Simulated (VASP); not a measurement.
# Li2Se (Fm-3m) in VASP: notebook

The runs below take Li2Se through single point, with PBEsol.

Everything below comes from runs of VASP 6.6.1. Logs are shortened: lines on timing, memory, paths and dates and some standing lists are left out, and cuts for length are marked.

### Step 1. The cell of the first run

The structure is cubic, space group Fm-3m (No. 225). The conventional cell has a = 6.084 Å, b = 6.084 Å, c = 6.084 Å, α = 90.00°, β = 90.00°, γ = 90.00°. Se (site symmetry m-3m) has 8 Li at 2.63 Å within 3.5 Å. Li (site symmetry -43m) has 4 Se at 2.63 Å and 6 Li at 3.04 Å within 3.5 Å.

### Step 2. Single point, PBEsol

INCAR reads:

```
SYSTEM = Li2Se
ALGO = Normal
EDIFF = 1E-6
ENCUT = 750
GGA = PS
GGA_COMPAT = .False.
ISIF = 2
ISMEAR = -1
LASPH = .True.
LCHARG = .False.
LREAL = .False.
LWAVE = .False.
NBANDS = 13
NELM = 120
PREC = Accurate
SIGMA = 0.05
```

KPOINTS reads:

```
k-points
0
Gamma
  8 8 8
  0 0 0
```

POSCAR reads:

```
Li2Se
1.0
    0.0000000000      3.0420111100      3.0420111100
    3.0420111100      0.0000000000      3.0420111100
    3.0420111100      3.0420111100      0.0000000000
Se Li
1 2
Direct
    0.0000000000      0.0000000000      0.0000000000
    0.7500000000      0.7500000000      0.7500000000
    0.2500000000      0.2500000000      0.2500000000
```

Potentials or basis: VASP PAW PBE potentials, release 64 (Se, Li_sv).

Started as:

```sh
cat potpaw_PBE.64/Se/POTCAR potpaw_PBE.64/Li_sv/POTCAR > POTCAR
mpirun -np 1 vasp_std > vasp.out
```

OUTCAR:

```text
SYSTEM = Li2Se
   EDIFF = 1E-6
   ENCUT = 750
   GGA = PS
   ISIF = 2
   ISMEAR = -1
   LASPH = .True.
   LREAL = .False.
   NELM = 120
   PREC = Accurate

 ion  position               nearest neighbor table
   1  0.000  0.000  0.000-   2 2.63   2 2.63   2 2.63   3 2.63   3 2.63   3 2.63   3 2.63   2 2.63

   2  0.750  0.750  0.750-   1 2.63   1 2.63   1 2.63   1 2.63
   3  0.250  0.250  0.250-   1 2.63   1 2.63   1 2.63   1 2.63

  LATTYP: Found a face centered cubic cell.
 ALAT       =     6.0840222200

  Lattice vectors:

 A1 = (   0.0000000000,   3.0420111100,   3.0420111100)
 A2 = (   3.0420111100,   0.0000000000,   3.0420111100)
 A3 = (   3.0420111100,   3.0420111100,   0.0000000000)

Analysis of symmetry for initial positions (statically):
=====================================================================
 Subroutine PRICEL returns:
 Original cell was already a primitive cell.

 Routine SETGRP: Setting up the symmetry group for a
 face centered cubic supercell.

 Subroutine GETGRP returns: Found 48 space group operations
 (whereof 48 operations were pure point group operations)
 out of a pool of 48 trial point group operations.

The static configuration has the point symmetry O_h .

Analysis of symmetry for dynamics (positions and initial velocities):
=====================================================================
 Subroutine PRICEL returns:
 Original cell was already a primitive cell.

 Routine SETGRP: Setting up the symmetry group for a
 face centered cubic supercell.

 Subroutine GETGRP returns: Found 48 space group operations
 (whereof 48 operations were pure point group operations)
 out of a pool of 48 trial point group operations.

The dynamic configuration has the point symmetry O_h .

 Subroutine INISYM returns: Found 48 space group operations
 (whereof 48 operations are pure point group operations),
 and found     1 'primitive' translations

----------------------------------------------------------------------------------------

                                     Primitive cell

  volume of cell :      56.3005

  direct lattice vectors                    reciprocal lattice vectors
     0.000000000  3.042011110  3.042011110    -0.164364949  0.164364949  0.164364949
     3.042011110  0.000000000  3.042011110     0.164364949 -0.164364949  0.164364949
     3.042011110  3.042011110  0.000000000     0.164364949  0.164364949 -0.164364949

  length of vectors
     4.302053369  4.302053369  4.302053369     0.284688442  0.284688442  0.284688442

  position of ions in fractional coordinates (direct lattice)
     0.000000000  0.000000000  0.000000000
     0.750000000  0.750000000  0.750000000
     0.250000000  0.250000000  0.250000000

  ion indices of the primitive-cell ions
   primitive index   ion index
                 1           1
                 2           2
                 3           3

----------------------------------------------------------------------------------------

 KPOINTS: k-points

Automatic generation of k-mesh.
 Grid dimensions read from file:
 generate k-points for:    8    8    8

 Generating k-lattice:

  Cartesian coordinates                     Fractional coordinates (reciprocal lattice)
    -0.020545619  0.020545619  0.020545619     0.125000000  0.000000000  0.000000000
     0.020545619 -0.020545619  0.020545619     0.000000000  0.125000000  0.000000000
     0.020545619  0.020545619 -0.020545619     0.000000000  0.000000000  0.125000000

  Length of vectors
     0.035586055  0.035586055  0.035586055

  Shift w.r.t. Gamma in fractional coordinates (k-lattice)
     0.000000000  0.000000000  0.000000000

 Subroutine IBZKPT returns following result:
 ===========================================

 Found     29 irreducible k-points:

 Following reciprocal coordinates:
            Coordinates               Weight
  0.000000  0.000000  0.000000      1.000000
  0.125000  0.000000  0.000000      8.000000
  0.250000  0.000000  0.000000      8.000000
  0.375000  0.000000  0.000000      8.000000
  0.500000  0.000000  0.000000      4.000000
  0.125000  0.125000  0.000000      6.000000
[... 16 lines left out ...]
  0.500000  0.250000  0.125000     48.000000
 -0.375000  0.250000  0.125000     24.000000
 [... further k-points ...]
   k-points           NKPTS =     29   k-points in BZ     NKDIM =     29   number of bands    NBANDS=     13
   number of dos      NEDOS =    301   number of ions     NIONS =      3
   total plane-waves  NPLWV =  64000
   dimension x,y,z NGX =    40 NGY =   40 NGZ =   40
   dimension x,y,z NGXF=    80 NGYF=   80 NGZF=   80
   ions per type =               1   2
   NGX,Y,Z   is equivalent  to a cutoff of  15.46, 15.46, 15.46 a.u.
   NGXF,Y,Z  is equivalent  to a cutoff of  30.91, 30.91, 30.91 a.u.
 SYSTEM =  Li2Se
   PREC   = accura    normal or accurate (medium, high low for compatibility)
   ISTART =      0    job   : 0-new  1-cont  2-samecut
   ICHARG =      2    charge: 1-file 2-atom 10-const
   ISPIN  =      1    spin polarized calculation?
   LNONCOLLINEAR =      F non collinear calculations
   LSORBIT =      F    spin-orbit coupling
   LASPH  =      T    aspherical Exc in radial PAW
   ENCUT  =  750.0 eV  55.12 Ry    7.42 a.u.   9.61  9.61  9.61*2*pi/ulx,y,z
   NELM   =    120;   NELMIN=  2; NELMDL= -5     # of ELM steps
   EDIFF  = 0.1E-05   stopping-criterion for ELM
   LREAL  =      F    real-space projection
   EDIFFG = 0.1E-04   stopping-criterion for IOM
   NSW    =      0    number of steps for IOM
   IBRION =     -1    ionic relax: 0-MD 1-quasi-New 2-CG
   NFREE  =      0    steps in history (QN), initial steepest desc. (CG)
   ISIF   =      2    stress and relaxation
   ISYM   =      2    0-nonsym 1-usesym 2-fastsym
   POTIM  = 0.5000    time-step for ionic-motion
   TEBEG  =    0.0;   TEEND  =   0.0 temperature during run
   PSTRESS=    0.0 pullay stress
   NELECT =      12.0000    total number of electrons
   NUPDOWN=      -1.0000    fix difference up-down
   EMIN   =  10.00;   EMAX   =-10.00  energy-range for DOS
   EFERMI =   0.00;   METHOD = LEGACY
   ISMEAR =    -1;   SIGMA  =   0.05  broadening in eV -4-tet -1-fermi 0-gaus
   EFERMI_NEDOS =   21; number of points for ismear=-14 and -15
   IALGO  =     38    algorithm
   IMIX   =      4    mixing-type and parameters
     AMIX     =   0.40;   BMIX     =  1.00
     AMIX_MAG =   1.60;   BMIX_MAG =  1.00
  volume/ion in A,a.u.               =      18.77       126.64
  Fermi-wavevector in a.u.,A,eV,Ry     =   0.977908  1.847977 13.011294  0.956303
  Thomas-Fermi vector in A             =   2.108642
   LORBIT       =      0    0 simple, 1 ext, 2 COOP (PROOUT), +10 PAW based schemes
   GGA     = PS    functional components
   LHFCALC =     F    Hartree Fock is set to
   AEXX    =    0.0000 exact exchange contribution
   IVDW    =     0    specifies the selected vdW correction
   LEPSILON=     F    determine dielectric tensor
   LRPA    =     F    only Hartree local field effects (RPA)
 non-spin polarized calculation
  energy-cutoff  :      750.00
  volume of cell :       56.30
 maximum number of plane-waves:      2685
 NGX is ok and might be reduce to    40
   NGX = 19   NGY = 19   NGZ = 19

 number of electron      12.0000003 magnetization

 Free energy of the ion-electron system (eV)
  ---------------------------------------------------
  ext. energy  EPLUGINS =         0.00000000
  ---------------------------------------------------
  free energy    TOTEN  =       -11.53510881 eV

  energy without entropy =      -11.53510881  energy(sigma->0) =      -11.53510881

 E-fermi :   1.8253     XC(G=0):  -8.2365

 val. band max:        0.7025996393   @ k =   0.0000   0.0000   0.0000
 cond. band min:       3.5673648500   @ k =   0.5000   0.5000   0.0000
 fundamental gap:      2.8647652107
 Fermi energy:         1.8252785921

 k-point     1 :       0.0000    0.0000    0.0000
  band No.  band energies     occupation
      1     -43.3847      2.00000
      2     -43.3630      2.00000
      3     -10.6063      2.00000
      4       0.7026      2.00000
      5       0.7026      2.00000
      6       0.7026      2.00000
      7       3.7825      0.00000
      8       6.2494      0.00000
      9       6.2494      0.00000
     10       6.2494      0.00000
     11      11.1192      0.00000
     12      11.1192      0.00000
     13      11.3565      0.00000

 k-point     2 :       0.1250    0.0000    0.0000
  band No.  band energies     occupation
      1     -43.3838      2.00000
      2     -43.3638      2.00000
      3     -10.5611      2.00000
      4       0.0627      2.00000
      5       0.6154      2.00000
      6       0.6154      2.00000
      7       4.2833      0.00000
      8       6.4690      0.00000
      9       6.4690      0.00000
     10       6.5775      0.00000
     11       9.9059      0.00000
     12       9.9059      0.00000
     13      11.4346      0.00000

 k-point     3 :       0.2500    0.0000    0.0000
  band No.  band energies     occupation
      1     -43.3814      2.00000
      2     -43.3660      2.00000
      3     -10.4467      2.00000
      4      -1.0065      2.00000
      5       0.4277      2.00000
      6       0.4277      2.00000
      7       4.9640      0.00000
      8       6.7680      0.00000
      9       6.7680      0.00000
     10       7.3776      0.00000
     11       9.5567      0.00000
     12       9.5567      0.00000
     13      11.7394      0.00000
[... 305 lines left out ...]
 k-point    23 :       0.5000    0.2500    0.1250
  band No.  band energies     occupation
      1     -43.3768      2.00000
      2     -43.3701      2.00000
      3     -10.2599      2.00000
      4      -1.6139      2.00000
      5      -0.5220      2.00000
      6      -0.0477      2.00000
      7       5.6959      0.00000
      8       6.5127      0.00000
      9       7.7836      0.00000
     10       8.2592      0.00000
     11       9.7397      0.00000
     12      11.6363      0.00000
     13      13.3906      0.00000

 k-point    24 :      -0.3750    0.2500    0.1250
  band No.  band energies     occupation
      1     -43.3734      2.00000
      2     -43.3734      2.00000
      3     -10.2164      2.00000
      4      -1.8195      2.00000
      5      -0.5557      2.00000
      6      -0.1832      2.00000
      7       5.9580      0.00000
      8       6.2509      0.00000
      9       8.1542      0.00000
     10       8.8168      0.00000
     11       9.8432      0.00000
     12      11.1112      0.00000
     13      13.0652      0.00000

 [... further k-points ...]
[... 5 lines left out ...]
  --------------------------------------------------------------------------------------
  -------------------------------------------------------------------------------------
  Total       -0.7506363     -0.7506363     -0.7506363      0.0000000     -0.0000000      0.0000000
  in kB      -21.3613034    -21.3613034    -21.3613034      0.0000000     -0.0000000      0.0000000
  external PRESSURE =     -21.3613034 kB  Pullay stress =       0.0000000 kB

 VOLUME and BASIS-vectors are now :
 -----------------------------------------------------------------------------
  energy-cutoff  :      750.00
  volume of cell :       56.30
      direct lattice vectors                 reciprocal lattice vectors
     0.000000000  3.042011110  3.042011110    -0.164364949  0.164364949  0.164364949
     3.042011110  0.000000000  3.042011110     0.164364949 -0.164364949  0.164364949
     3.042011110  3.042011110  0.000000000     0.164364949  0.164364949 -0.164364949

 POSITION                                       TOTAL-FORCE (eV/Angst)
 -----------------------------------------------------------------------------------
      0.00000      0.00000      0.00000         0.000000     -0.000000      0.000000
      4.56302      4.56302      4.56302        -0.000000     -0.000000      0.000000
      1.52101      1.52101      1.52101         0.000000      0.000000     -0.000000
 -----------------------------------------------------------------------------------
    total drift:                                0.000000     -0.000000      0.000000

  FREE ENERGIE OF THE ION-ELECTRON SYSTEM (eV)
  ---------------------------------------------------
  free  energy   TOTEN  =       -11.5351088074 eV

  energy  without entropy=      -11.5351088074  energy(sigma->0) =      -11.53510881
```

Run time: 22 s. Hardware: 1 thread of Intel Xeon 6975P-C (Granite Rapids), shared host; peak memory 0.24 GiB.

What came out:

* Free energy: -11.5351 eV
* Pressure: -2.1 GPa
* Band gap on the k mesh: 2.86 eV, indirect (least direct gap 3.08 eV)

Caveat: the PAW data sets were made with another functional, which shifts forces and pressure a little. Expect the measured gap to be larger: semilocal functionals such as PBEsol lack the derivative discontinuity.

(Part 1 of 2 ends here.)
